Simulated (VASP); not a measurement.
Here is a VASP 6.6.1 calculation.

Contents of INCAR:

```
SYSTEM = ZnO
PREC = Accurate
ENCUT = 600
EDIFF = 1E-6
ISMEAR = 0
SIGMA = 0.01
LREAL = Auto
LASPH = .TRUE.
NELM = 120
ALGO = Normal
ISIF = 2
LWAVE = .FALSE.
LCHARG = .TRUE.
GGA = PE
LELF = .TRUE.
LVHAR = .TRUE.
NBANDS = 366
GGA_COMPAT = .FALSE.
```

The input KPOINTS:

```
regular mesh
0
G
  1 1 1
  0 0 0
```

File POSCAR:

```
ZnO
1.0
    9.8397449750      0.0000000000      0.0000000000
   -4.9198724875      8.5214691151      0.0000000000
    0.0000000000      0.0000000000     10.5880969590
Zn O
36 36
Direct
    0.2222222222      0.1111111111      0.2503066027
    0.1111111111      0.2222222222      0.0003066027
    0.2222222222      0.1111111111      0.7503066027
    0.1111111111      0.2222222222      0.5003066027
    0.2222222222      0.4444444444      0.2503066027
    0.1111111111      0.5555555556      0.0003066027
    0.2222222222      0.4444444444      0.7503066027
    0.1111111111      0.5555555556      0.5003066027
    0.2222222222      0.7777777778      0.2503066027
    0.1111111111      0.8888888889      0.0003066027
    0.2222222222      0.7777777778      0.7503066027
    0.1111111111      0.8888888889      0.5003066027
    0.5555555556      0.1111111111      0.2503066027
    0.4444444444      0.2222222222      0.0003066027
    0.5555555556      0.1111111111      0.7503066027
    0.4444444444      0.2222222222      0.5003066027
    0.5555555556      0.4444444444      0.2503066027
    0.4444444444      0.5555555556      0.0003066027
    0.5555555556      0.4444444444      0.7503066027
    0.4444444444      0.5555555556      0.5003066027
    0.5555555556      0.7777777778      0.2503066027
    0.4444444444      0.8888888889      0.0003066027
    0.5555555556      0.7777777778      0.7503066027
    0.4444444444      0.8888888889      0.5003066027
    0.8888888889      0.1111111111      0.2503066027
    0.7777777778      0.2222222222      0.0003066027
    0.8888888889      0.1111111111      0.7503066027
    0.7777777778      0.2222222222      0.5003066027
    0.8888888889      0.4444444444      0.2503066027
    0.7777777778      0.5555555556      0.0003066027
    0.8888888889      0.4444444444      0.7503066027
    0.7777777778      0.5555555556      0.5003066027
    0.8888888889      0.7777777778      0.2503066027
    0.7777777778      0.8888888889      0.0003066027
    0.8888888889      0.7777777778      0.7503066027
    0.7777777778      0.8888888889      0.5003066027
    0.2222222222      0.1111111111      0.4398483973
    0.1111111111      0.2222222222      0.1898483973
    0.2222222222      0.1111111111      0.9398483973
    0.1111111111      0.2222222222      0.6898483973
    0.2222222222      0.4444444444      0.4398483973
    0.1111111111      0.5555555556      0.1898483973
    0.2222222222      0.4444444444      0.9398483973
    0.1111111111      0.5555555556      0.6898483973
    0.2222222222      0.7777777778      0.4398483973
    0.1111111111      0.8888888889      0.1898483973
    0.2222222222      0.7777777778      0.9398483973
    0.1111111111      0.8888888889      0.6898483973
    0.5555555556      0.1111111111      0.4398483973
    0.4444444444      0.2222222222      0.1898483973
    0.5555555556      0.1111111111      0.9398483973
    0.4444444444      0.2222222222      0.6898483973
    0.5555555556      0.4444444444      0.4398483973
    0.4444444444      0.5555555556      0.1898483973
    0.5555555556      0.4444444444      0.9398483973
    0.4444444444      0.5555555556      0.6898483973
    0.5555555556      0.7777777778      0.4398483973
    0.4444444444      0.8888888889      0.1898483973
    0.5555555556      0.7777777778      0.9398483973
    0.4444444444      0.8888888889      0.6898483973
    0.8888888889      0.1111111111      0.4398483973
    0.7777777778      0.2222222222      0.1898483973
    0.8888888889      0.1111111111      0.9398483973
    0.7777777778      0.2222222222      0.6898483973
    0.8888888889      0.4444444444      0.4398483973
    0.7777777778      0.5555555556      0.1898483973
    0.8888888889      0.4444444444      0.9398483973
    0.7777777778      0.5555555556      0.6898483973
    0.8888888889      0.7777777778      0.4398483973
    0.7777777778      0.8888888889      0.1898483973
    0.8888888889      0.7777777778      0.9398483973
    0.7777777778      0.8888888889      0.6898483973
```

Potentials or basis: VASP PAW PBE potentials, release 64 (Zn, O).

Run with:

```sh
$ cat potpaw_PBE.64/Zn/POTCAR potpaw_PBE.64/O/POTCAR > POTCAR
$ mpirun -np 1 vasp_gam > vasp.out
```

Problem. What does it give for the band gap on the k mesh?

Solution. 0.70 eV.

Problem. Estimate the pressure.

Solution. 0.9 GPa.

Problem. Estimate the largest force.

Solution. 0.018 eV/Å.

Forces in eV/Å, atoms in the order of the input:
```
Zn   0.000  0.000  0.018
Zn   0.000  0.000  0.018
Zn   0.000  0.000  0.018
Zn   0.000  0.000  0.018
Zn   0.000  0.000  0.018
Zn   0.000  0.000  0.018
Zn   0.000  0.000  0.018
Zn   0.000  0.000  0.018
Zn   0.000  0.000  0.018
Zn   0.000  0.000  0.018
Zn   0.000  0.000  0.018
Zn   0.000  0.000  0.018
Zn   0.000  0.000  0.018
Zn   0.000  0.000  0.018
Zn   0.000  0.000  0.018
Zn   0.000  0.000  0.018
Zn   0.000  0.000  0.018
Zn   0.000  0.000  0.018
Zn   0.000  0.000  0.018
Zn   0.000  0.000  0.018
Zn   0.000  0.000  0.018
Zn   0.000  0.000  0.018
Zn   0.000  0.000  0.018
Zn   0.000  0.000  0.018
Zn   0.000  0.000  0.018
Zn   0.000  0.000  0.018
Zn   0.000  0.000  0.018
Zn   0.000  0.000  0.018
Zn   0.000  0.000  0.018
Zn   0.000  0.000  0.018
Zn   0.000  0.000  0.018
Zn   0.000  0.000  0.018
Zn   0.000  0.000  0.018
Zn   0.000  0.000  0.018
Zn   0.000  0.000  0.018
Zn   0.000  0.000  0.018
O    0.000  0.000 -0.018
O    0.000  0.000 -0.018
O    0.000  0.000 -0.018
O    0.000  0.000 -0.018
O    0.000  0.000 -0.018
O    0.000  0.000 -0.018
O    0.000  0.000 -0.018
O    0.000  0.000 -0.018
O    0.000  0.000 -0.018
O    0.000  0.000 -0.018
O    0.000  0.000 -0.018
O    0.000  0.000 -0.018
O    0.000  0.000 -0.018
O    0.000  0.000 -0.018
O    0.000  0.000 -0.018
O    0.000  0.000 -0.018
O    0.000  0.000 -0.018
O    0.000  0.000 -0.018
O    0.000  0.000 -0.018
O    0.000  0.000 -0.018
O    0.000  0.000 -0.018
O    0.000  0.000 -0.018
O    0.000  0.000 -0.018
O    0.000  0.000 -0.018
O    0.000  0.000 -0.018
O    0.000  0.000 -0.018
O    0.000  0.000 -0.018
O    0.000  0.000 -0.018
O    0.000  0.000 -0.018
O    0.000  0.000 -0.018
O    0.000  0.000 -0.018
O    0.000  0.000 -0.018
O    0.000  0.000 -0.018
O    0.000  0.000 -0.018
O    0.000  0.000 -0.018
O    0.000  0.000 -0.018
```

Caveat: the k points lie up to 0.74 Å⁻¹ apart; semilocal functionals underestimate gaps, and a narrow one can read as zero. A k mesh can miss the band edges.

Run time: the PBE single point behind this (72 atoms in its input) took 30 min of wall time on one MPI rank of Intel Xeon 8259CL. The host was shared with other jobs.
